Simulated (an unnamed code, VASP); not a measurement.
**AgBr: VASP beside the unnamed code**

The input INCAR:

```
SYSTEM = AgBr
ALGO     = Normal         ! electronic algorithm
EDIFF    = 1E-6           ! SCF threshold, eV
ENCUT    = 500            ! plane-wave cutoff, eV
GGA      = PE             ! functional
GGA_COMPAT= .FALSE.      
ISIF     = 2              ! what is computed and relaxed
ISMEAR   = 0              ! smearing method
LASPH    = .TRUE.         ! aspherical terms in the spheres
LCHARG   = .FALSE.        ! write CHGCAR
LREAL    = .FALSE.        ! projectors in reciprocal space
LWAVE    = .FALSE.        ! write WAVECAR
NBANDS   = 16             ! bands
NELM     = 120            ! most SCF steps
PREC     = Accurate       ! precision mode
SIGMA    = 0.02           ! smearing width, eV
```

The input KPOINTS:

```
k-points
0
G
  8 8 8
  0 0 0
```

File POSCAR:

```
AgBr
1.0
    0.0000000000      2.9207063928      2.9207063928
    2.9207063928      0.0000000000      2.9207063928
    2.9207063928      2.9207063928      0.0000000000
Ag Br
1 1
Direct
    0.0000000000      0.0000000000      0.0000000000
    0.5000000000      0.5000000000      0.5000000000
```

Input for the unnamed code:

```yaml
crystal:
  lattice:
    - [0.0, 2.9207063928, 2.9207063928]
    - [2.9207063928, 0.0, 2.9207063928]
    - [2.9207063928, 2.9207063928, 0.0]
  atoms:
    - { symbol: Ag, position: [0.0, 0.0, 0.0] }
    - { symbol: Br, position: [0.5, 0.5, 0.5] }
basis:
  ecutwfc: 420
kpoints:
  mp_grid: { grid: [8, 8, 8] }
  band_path:
    path:
      - [[0.0, 0.0, 0.0], [0.5, 0.0, 0.5], [0.625, 0.25, 0.625]]
      - [[0.375, 0.375, 0.75], [0.0, 0.0, 0.0], [0.5, 0.5, 0.5], [0.5, 0.25, 0.75], [0.5, 0.0, 0.5]]
    npoints: 10
hamiltonian:
  xc: pbe
scf:
  occupations: { method: gaussian, width: 0.02 }
  n_extra_bands: 7
output:
  forces: true
  stress: true
  eigenvalues: true
  dos: { projected: false, de: 0.02, nscf_kmesh: { grid: [12, 12, 12] } }
  write_density: true
  write_potential: true
  elf: true
  volumetric_format: npy
```

Alike in both runs: task single point; functional PBE; k mesh 8 × 8 × 8; occupations gaussian, width 0.02 eV; no spin polarisation.

```csv
,VASP,unnamed code
version,VASP 6.6.1,unnamed code
potentials or method,"VASP PAW PBE potentials, release 64 (Ag, Br)","scalar-relativistic, plane waves, PAW"
plane-wave cutoff (eV),500,420
valence electrons in the cell,18,26
```

```csv
,VASP,unnamed code,unnamed code less VASP
gap on the k mesh at the Fermi level (eV),0.69,0.69,+0.001
least direct gap on the mesh (eV),2.44,2.44,+0.001
pressure (GPa),0.0,0.0,+0.03
```

With one functional, cell and mesh, what is left measures potentials, basis and numerics. VASP's potentials hold 18 valence electrons a cell and the unnamed code's 26, so a difference there can come from the potentials and not from the codes.

Cost of the runs:

- unnamed code: 3 s of wall time on 1 thread of an AMD EPYC 7R43 (Zen 3), started by `dft run input.yaml --threads 1 --pin off --max-ram 3072MiB --backend cpu --events-out ev --progress --plain --runs-dir out`.

Each time is that of a single run on a shared host, so it is rough. A time includes anything else that the run computed. The unnamed code was a development build.
